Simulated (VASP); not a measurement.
PbF2: electric field gradients with PBE

The system is PbF2.

```
Pb F
1.0
     6.40810    0.00000    0.00000
     0.00000    3.87964    0.00000
     0.00000    0.00000    7.66379
Pb F
4 8
Direct
  0.25508 0.25000 0.89406
  0.74492 0.75000 0.10594
  0.75508 0.25000 0.60594
  0.24492 0.75000 0.39406
  0.47410 0.25000 0.15348
  0.52590 0.75000 0.84652
  0.97410 0.25000 0.34652
  0.02590 0.75000 0.65348
  0.64080 0.75000 0.43486
  0.35920 0.25000 0.56514
  0.14080 0.75000 0.06514
  0.85920 0.25000 0.93486
```

```
Program                : VASP 6.6.1
Task                   : electric field gradients
Functional             : PBE
Potentials or basis    : VASP PAW PBE potentials, release 64 (Pb_d, F)
Cutoff                 : 520 eV
k mesh                 : 4 × 6 × 3
Occupations            : fermi-dirac, width 0.02 eV
Spin                   : non-collinear spin, zero start, spin-orbit coupling
Dipole correction      : no
Further INCAR settings : ALGO = Normal; EDIFF = 1e-08; NBANDS = 134
```

```yaml
Pressure: 3.3 GPa
Largest_force: 0.053 eV/Å
Net_moment: 0.00 μB per cell
Largest_electric_field_gradient_by_atom: Pb -33.6; F +13.6, -21.5 (each value once) V/Å²
Valence_electrons_inside_the_program's_atomic_spheres: Pb 11.73; F 6.06, 6.08 (each value once)
```

Forces on the atoms (eV/Å):
```
Pb   0.031  0.000 -0.037
Pb  -0.031  0.000  0.037
Pb   0.031  0.000  0.037
Pb  -0.031  0.000 -0.037
F   -0.008  0.000  0.053
F    0.008  0.000 -0.053
F   -0.008  0.000 -0.053
F    0.008  0.000  0.053
F   -0.003  0.000 -0.034
F    0.003  0.000  0.034
F   -0.003  0.000  0.034
F    0.003  0.000 -0.034
```

Stress tensor (GPa, compression positive):
```
3.35 0.00 0.00
0.00 3.25 0.00
0.00 0.00 3.23
```

Moments on the atoms (μB; x, y, z):
```
Pb  0.00 0.00 0.00
Pb  0.00 0.00 0.00
Pb  0.00 0.00 0.00
Pb  0.00 0.00 0.00
F   0.00 0.00 0.00
F   0.00 0.00 0.00
F   0.00 0.00 0.00
F   0.00 0.00 0.00
F   0.00 0.00 0.00
F   0.00 0.00 0.00
F   0.00 0.00 0.00
F   0.00 0.00 0.00
```

Electric field gradients, principal values (V/Å²):
| atom | least | middle | greatest (by size) |
| --- | --- | --- | --- |
| 1 Pb | 7.761 | 25.870 | -33.631 |
| 2 Pb | 7.761 | 25.870 | -33.631 |
| 3 Pb | 7.761 | 25.870 | -33.631 |
| 4 Pb | 7.761 | 25.870 | -33.631 |
| 5 F | -1.425 | -12.148 | 13.572 |
| 6 F | -1.425 | -12.148 | 13.572 |
| 7 F | -1.425 | -12.148 | 13.572 |
| 8 F | -1.425 | -12.148 | 13.572 |
| 9 F | 6.852 | 14.631 | -21.483 |
| 10 F | 6.852 | 14.631 | -21.483 |
| 11 F | 6.852 | 14.631 | -21.483 |
| 12 F | 6.852 | 14.631 | -21.483 |

Wall time 11 min on 4 MPI ranks on Intel(R) Xeon(R) Platinum 8488C (Sapphire Rapids), with other jobs on the host, peak memory 1.2 GiB a rank.

Caveat: the cell stands under pressure; without QUAD_EFG the Cq values of the log hold for a quadrupole moment of 1 mb, not for the nuclei.
